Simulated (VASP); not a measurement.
# Si2BiTe5: single point with PBE

Si2BiTe5:

```
Si Bi Te
1.0
     4.03222    0.00000    0.00000
    -2.01611    3.49201    0.00000
     0.00000    0.00000   17.71927
Si Bi Te
2 1 5
Direct
  0.33333 0.66667 0.40243
  0.66667 0.33333 0.59757
  0.00000 0.00000 0.00000
  0.00000 0.00000 0.50000
  0.33333 0.66667 0.67881
  0.66667 0.33333 0.32119
  0.66667 0.33333 0.88432
  0.33333 0.66667 0.11568
```

- Program: VASP 6.6.1
- Task: single point
- Functional: PBE
- Potentials or basis: VASP PAW PBE potentials, release 64 (Si, Bi_d, Te)
- Cutoff: 500 eV
- k mesh: 5 × 5 × 1
- Occupations: gaussian, width 0.2 eV
- Spin: no spin polarisation

```json
{"Pressure": "0.2 GPa", "Largest force": "0.054 eV/Å", "Band gap on the k mesh": "zero (an odd number of electrons rules out a gap without spin polarisation)"}
```

Forces on the atoms (eV/Å):
```
Si   0.000  0.000  0.051
Si   0.000  0.000 -0.051
Bi   0.000  0.000  0.000
Te   0.000  0.000  0.000
Te   0.000  0.000  0.054
Te   0.000  0.000 -0.054
Te   0.000  0.000 -0.037
Te   0.000  0.000  0.037
```

Levels at points of the mesh, in eV from the Fermi level:
```tsv
k point	band 22	band 23	band 24	band 25	band 26	band 27	band 28	band 29	band 30	band 31
(0.00, 0.00, 0.00)	-0.84	-0.36	-0.36	0.33	0.33	0.37	0.44	1.36	1.47	1.47
```

Wall time 2.6 min on 1 thread of Intel Xeon 8481C (shared host), peak memory 0.36 GiB.

Caveat: spin-orbit coupling is left out, which moves the levels of the heavy elements; this functional lacks dispersion, which binds layers or chains, so the pressure and a relaxed spacing across them are unreliable; an odd number of electrons without spin polarisation forces a metal; a magnetic or distorted state may lie lower.
